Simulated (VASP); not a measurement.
# Ag (Fm-3m) in VASP: single point with PBE

Aim: the single point of Ag with PBE.

Everything below comes from runs of VASP 6.6.1. Logs are shortened: lines on timing, memory, paths and dates and some standing lists are left out, and cuts for length are marked.

### Step 1. The cell of the first run

The structure is cubic, space group Fm-3m (No. 225). The conventional cell has a = 4.148 Å, b = 4.148 Å, c = 4.148 Å, α = 90.00°, β = 90.00°, γ = 90.00°. Within 3.9 Å of Ag (site symmetry m-3m) lie 12 Ag at 2.93 Å.

### Step 2. Single point, PBE

File INCAR:

```
PREC     = Accurate       # precision mode
ENCUT    = 500            # plane-wave cutoff, eV
EDIFF    = 1E-6           # SCF threshold, eV
ISMEAR   = -1             # smearing method
SIGMA    = 0.15           # smearing width, eV
LREAL    = F              # projectors in reciprocal space
LASPH    = T              # aspherical terms in the spheres
NELM     = 120            # most SCF steps
ALGO     = Normal         # electronic algorithm
ISIF     = 2              # what is computed and relaxed
LWAVE    = F              # write WAVECAR
LCHARG   = T              # write CHGCAR
GGA      = PE             # functional
LELF     = T              # ELF
LVHAR    = T            
NBANDS   = 12             # bands
GGA_COMPAT= F
```

File KPOINTS:

```
Automatic mesh
0
Gamma
  20 20 20
```

File POSCAR:

```
Ag
1.0
    0.0000000000      2.0741688399      2.0741688399
    2.0741688399      0.0000000000      2.0741688399
    2.0741688399      2.0741688399      0.0000000000
Ag
1
Direct
    0.0000000000      0.0000000000      0.0000000000
```

Potentials or basis: VASP PAW PBE potentials, release 64 (Ag).

Command:

```sh
cat potpaw_PBE.64/Ag/POTCAR > POTCAR
mpirun -np 1 vasp_std > vasp.out
```

OUTCAR:

```text
PREC = Accurate
   ENCUT = 500
   EDIFF = 1E-6
   ISMEAR = -1
   LREAL = F
   LASPH = T
   NELM = 120
   ISIF = 2
   GGA = PE

 ion  position               nearest neighbor table
   1  0.000  0.000  0.000-

  LATTYP: Found a face centered cubic cell.
 ALAT       =     4.1483376798

  Lattice vectors:

 A1 = (   0.0000000000,   2.0741688399,   2.0741688399)
 A2 = (   2.0741688399,   0.0000000000,   2.0741688399)
 A3 = (   2.0741688399,   2.0741688399,   0.0000000000)

Analysis of symmetry for initial positions (statically):
=====================================================================
 Subroutine PRICEL returns:
 Original cell was already a primitive cell.

 Routine SETGRP: Setting up the symmetry group for a
 face centered cubic supercell.

 Subroutine GETGRP returns: Found 48 space group operations
 (whereof 48 operations were pure point group operations)
 out of a pool of 48 trial point group operations.

The static configuration has the point symmetry O_h .

Analysis of symmetry for dynamics (positions and initial velocities):
=====================================================================
 Subroutine PRICEL returns:
 Original cell was already a primitive cell.

 Routine SETGRP: Setting up the symmetry group for a
 face centered cubic supercell.

 Subroutine GETGRP returns: Found 48 space group operations
 (whereof 48 operations were pure point group operations)
 out of a pool of 48 trial point group operations.

The dynamic configuration has the point symmetry O_h .

 Subroutine INISYM returns: Found 48 space group operations
 (whereof 48 operations are pure point group operations),
 and found     1 'primitive' translations

----------------------------------------------------------------------------------------

                                     Primitive cell

  volume of cell :      17.8469

  direct lattice vectors                    reciprocal lattice vectors
     0.000000000  2.074168840  2.074168840    -0.241060414  0.241060414  0.241060414
     2.074168840  0.000000000  2.074168840     0.241060414 -0.241060414  0.241060414
     2.074168840  2.074168840  0.000000000     0.241060414  0.241060414 -0.241060414

  length of vectors
     2.933317704  2.933317704  2.933317704     0.417528885  0.417528885  0.417528885

  position of ions in fractional coordinates (direct lattice)
     0.000000000  0.000000000  0.000000000

  ion indices of the primitive-cell ions
   primitive index   ion index
[... 74 lines left out ...]
   LREAL  =      F    real-space projection
   EDIFFG = 0.1E-04   stopping-criterion for IOM
   NSW    =      0    number of steps for IOM
   IBRION =     -1    ionic relax: 0-MD 1-quasi-New 2-CG
   NFREE  =      0    steps in history (QN), initial steepest desc. (CG)
   ISIF   =      2    stress and relaxation
   ISYM   =      2    0-nonsym 1-usesym 2-fastsym
   POTIM  = 0.5000    time-step for ionic-motion
   TEBEG  =    0.0;   TEEND  =   0.0 temperature during run
   PSTRESS=    0.0 pullay stress
   NELECT =      11.0000    total number of electrons
   NUPDOWN=      -1.0000    fix difference up-down
   EMIN   =  10.00;   EMAX   =-10.00  energy-range for DOS
   EFERMI =   0.00;   METHOD = LEGACY
   ISMEAR =    -1;   SIGMA  =   0.15  broadening in eV -4-tet -1-fermi 0-gaus
   EFERMI_NEDOS =   21; number of points for ismear=-14 and -15
   IALGO  =     38    algorithm
   IMIX   =      4    mixing-type and parameters
     AMIX     =   0.40;   BMIX     =  1.00
     AMIX_MAG =   1.60;   BMIX_MAG =  1.00
  volume/ion in A,a.u.               =      17.85       120.44
  Fermi-wavevector in a.u.,A,eV,Ry     =   1.393215  2.632795 26.409580  1.941049
  Thomas-Fermi vector in A             =   2.516883
   LORBIT       =      0    0 simple, 1 ext, 2 COOP (PROOUT), +10 PAW based schemes
   GGA     = PE    functional components
   LHFCALC =     F    Hartree Fock is set to
   AEXX    =    0.0000 exact exchange contribution
   IVDW    =     0    specifies the selected vdW correction
   LEPSILON=     F    determine dielectric tensor
   LRPA    =     F    only Hartree local field effects (RPA)
 non-spin polarized calculation
  energy-cutoff  :      500.00
  volume of cell :       17.85
 maximum number of plane-waves:       469
 NGX is ok and might be reduce to    24

 number of electron      11.0000000 magnetization

 Free energy of the ion-electron system (eV)
  ---------------------------------------------------
  ext. energy  EPLUGINS =         0.00000000
  ---------------------------------------------------
  free energy    TOTEN  =        -2.72875322 eV

  energy without entropy =       -2.71019971  energy(sigma->0) =       -2.71947646

 E-fermi :   7.8380     XC(G=0): -11.9393

 val. band max:        7.7386553531   @ k =   0.4500   0.4000   0.0500
 cond. band min:       7.8388750202   @ k =   0.5000   0.3000   0.1000
 fundamental gap:      0.1002196671
 Fermi energy:         7.8380255531

 k-point     1 :       0.0000    0.0000    0.0000
  band No.  band energies     occupation
      1       0.3733      2.00000
      2       3.1648      2.00000
      3       3.1648      2.00000
      4       3.1648      2.00000
      5       4.1178      2.00000
      6       4.1178      2.00000
      7      23.7301      0.00000
      8      27.0382      0.00000
      9      27.0382      0.00000
     10      27.0382      0.00000
     11      31.7374      0.00000
     12      32.5946      0.00000
[... 331 lines left out ...]
 k-point    24 :      -0.3500    0.0500    0.0000
  band No.  band energies     occupation
      1       1.8255      2.00000
      2       3.2165      2.00000
      3       3.2540      2.00000
      4       4.4420      2.00000
      5       4.5299      2.00000
      6       5.5842      2.00000
      7      14.3605      0.00000
      8      23.2118      0.00000
      9      24.9146      0.00000
     10      26.4293      0.00000
     11      29.9223      0.00000
     12      30.2552      0.00000

 [... further k-points ...]
[... 5 lines left out ...]
  --------------------------------------------------------------------------------------
  -------------------------------------------------------------------------------------
  Total       -0.0082400     -0.0082400     -0.0082400     -0.0000000     -0.0000000      0.0000000
  in kB       -0.7397348     -0.7397348     -0.7397348     -0.0000000     -0.0000000      0.0000000
  external PRESSURE =      -0.7397348 kB  Pullay stress =       0.0000000 kB

 VOLUME and BASIS-vectors are now :
 -----------------------------------------------------------------------------
  energy-cutoff  :      500.00
  volume of cell :       17.85
      direct lattice vectors                 reciprocal lattice vectors
     0.000000000  2.074168840  2.074168840    -0.241060414  0.241060414  0.241060414
     2.074168840  0.000000000  2.074168840     0.241060414 -0.241060414  0.241060414
     2.074168840  2.074168840  0.000000000     0.241060414  0.241060414 -0.241060414

 POSITION                                       TOTAL-FORCE (eV/Angst)
 -----------------------------------------------------------------------------------
      0.00000      0.00000      0.00000        -0.000000      0.000000     -0.000000
 -----------------------------------------------------------------------------------
    total drift:                               -0.000000      0.000000     -0.000000

  FREE ENERGIE OF THE ION-ELECTRON SYSTEM (eV)
  ---------------------------------------------------
  free  energy   TOTEN  =        -2.7287532165 eV

  energy  without entropy=       -2.7101997106  energy(sigma->0) =       -2.71947646
```

OSZICAR:

```text
N       E                     dE             d eps       ncg     rms          rms(c)
DAV:   1     0.509504793324E+02    0.50950E+02   -0.53359E+03  6192   0.795E+02
DAV:   2    -0.217370511578E+01   -0.53124E+02   -0.50203E+02  7120   0.189E+02
DAV:   3    -0.296795961611E+01   -0.79425E+00   -0.79380E+00  7212   0.246E+01
DAV:   4    -0.297043654668E+01   -0.24769E-02   -0.24768E-02  7148   0.144E+00
DAV:   5    -0.297045666059E+01   -0.20114E-04   -0.20113E-04  7316   0.117E-01    0.464E+00
DAV:   6    -0.273771378365E+01    0.23274E+00   -0.94769E-01  6716   0.864E+00    0.308E+00
DAV:   7    -0.273124091114E+01    0.64729E-02   -0.75308E-03  7144   0.831E-01    0.176E+00
DAV:   8    -0.272874011832E+01    0.25008E-02   -0.70456E-04  6968   0.203E-01    0.790E-02
DAV:   9    -0.272874812626E+01   -0.80079E-05   -0.91861E-06  7220   0.226E-02    0.252E-02
DAV:  10    -0.272875358173E+01   -0.54555E-05   -0.42089E-06  7000   0.194E-02    0.459E-03
DAV:  11    -0.272875321651E+01    0.36522E-06   -0.83552E-08  3804   0.244E-03
   1 F= -.27287532E+01 E0= -.27194765E+01  d E =-.185535E-01
```

stdout:

```text
POSCAR found type information on POSCAR Ag
 POSCAR found :  1 types and       1 ions
 scaLAPACK will be used
 LDA part: xc-table for (Slater+PW92), standard interpolation
 POSCAR, INCAR and KPOINTS ok, starting setup
 FFT: planning ... GRIDC
 FFT: planning ... GRID_SOFT
 FFT: planning ... GRID
 WAVECAR not read
 entering main loop
```

Wall time 25 s (1 thread of Intel Xeon (Emerald Rapids), shared host); peak memory 0.18 GiB.

What came out:

| Property | Result |
| --- | --- |
| Free energy | -2.7288 eV |
| Pressure | -0.1 GPa |
| Band gap on the k mesh | zero (an odd number of electrons rules out a gap without spin polarisation) |

Levels at points of the mesh, in eV from the Fermi level:
```
           k point  band 3  band 4  band 5  band 6  band 7  band 8  band 9  band 10
(0.00, 0.00, 0.00)   -4.67   -4.67   -3.72   -3.72   15.89   19.20   19.20    19.20
(0.50, 0.00, 0.00)   -4.69   -2.99   -2.99   -0.30    3.33   15.12   17.38    17.38
(0.50, 0.50, 0.00)   -3.02   -2.79   -2.79    1.62    6.37   10.41   10.41    16.62
```

The gap in the log of VASP goes by the Fermi energy; the results here count the filled bands.